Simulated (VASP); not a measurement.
A run of VASP 6.6.1:

Contents of INCAR:

```
PREC     = Accurate       # precision mode
ENCUT    = 520            # plane-wave cutoff, eV
EDIFF    = 1E-7           # SCF threshold, eV
ISMEAR   = -1             # smearing method
SIGMA    = 0.05           # smearing width, eV
LREAL    = Auto         
LASPH    = T              # aspherical terms in the spheres
NELM     = 60             # most SCF steps
ALGO     = Normal         # electronic algorithm
ISIF     = 2              # what is computed and relaxed
LWAVE    = F              # write WAVECAR
LCHARG   = F              # write CHGCAR
GGA      = PE             # functional
NBANDS   = 72             # bands
```

File KPOINTS:

```
Automatic mesh
0
Gamma
  2 2 1
```

The input POSCAR:

```
H10C21O
1.0
    5.0487420000      0.0000000000      0.0000000000
    0.0000000000      5.0487420000      0.0000000000
    0.0000000000      0.0000000000     19.8355610000
H C O
10 21 1
Direct
    0.4277897346      0.0000000000      0.0504145055
    0.0722160095      0.0000000000      0.0504145055
    0.9277954786      0.0000000000      0.0504145055
    0.5722217535      0.0000000000      0.0504145055
    0.4277897346      0.5000057440      0.0504145055
    0.0722160095      0.5000057440      0.0504145055
    0.9277954786      0.5000057440      0.0504145055
    0.5722217535      0.5000057440      0.0504145055
    0.6054181418      0.7559704972      0.3726438592
    0.5021250838      0.9094938898      0.3650262274
    0.2500028720      0.0000000000      0.0824125922
    0.7500086160      0.0000000000      0.0824125922
    0.2500028720      0.5000057440      0.0824125922
    0.7500086160      0.5000057440      0.0824125922
    0.2500028720      0.2500028720      0.1274075384
    0.7500086160      0.2500028720      0.1274075384
    0.2500028720      0.7500086160      0.1274075384
    0.7500086160      0.7500086160      0.1274075384
   -0.0007724697      0.2506366933      0.1710261686
    0.4955491883      0.2492502093      0.1736880545
   -0.0035454377      0.7679140665      0.1712933655
    0.4948955601      0.7506226304      0.1750694120
   -0.0011289941      0.0229760206      0.2176898349
    0.4953115053      0.0158059176      0.2152749801
   -0.0244417322      0.5242097933      0.1984264524
    0.4834669706      0.5049970864      0.2248890263
    0.2534294682      0.0817629421      0.2571341441
    0.7360051276      0.0994505166      0.2564081752
    0.2693542273      0.3366581220      0.2536303359
    0.7098798077      0.3464031238      0.2402805749
    1.0445176244      0.4670668456      0.2664709105
    0.9130591343      0.4921820129      0.3185238875
```

Potentials or basis: VASP PAW PBE potentials, release 64 (H, C, O).

Launch:

```console
$ cat potpaw_PBE.64/H/POTCAR potpaw_PBE.64/C/POTCAR potpaw_PBE.64/O/POTCAR > POTCAR
$ mpirun -np 1 vasp_std > vasp.out
```

Hardware: 1 thread of Intel(R) Xeon(R) 6975P-C (Granite Rapids), on a shared host.

Question: How long does it take, and how much memory?

Answer: It took 3.5 min on 1 thread of Intel(R) Xeon(R) 6975P-C (Granite Rapids), with other jobs on the host, peak memory 0.58 GiB. Counts: scf iterations 28, k points 4.
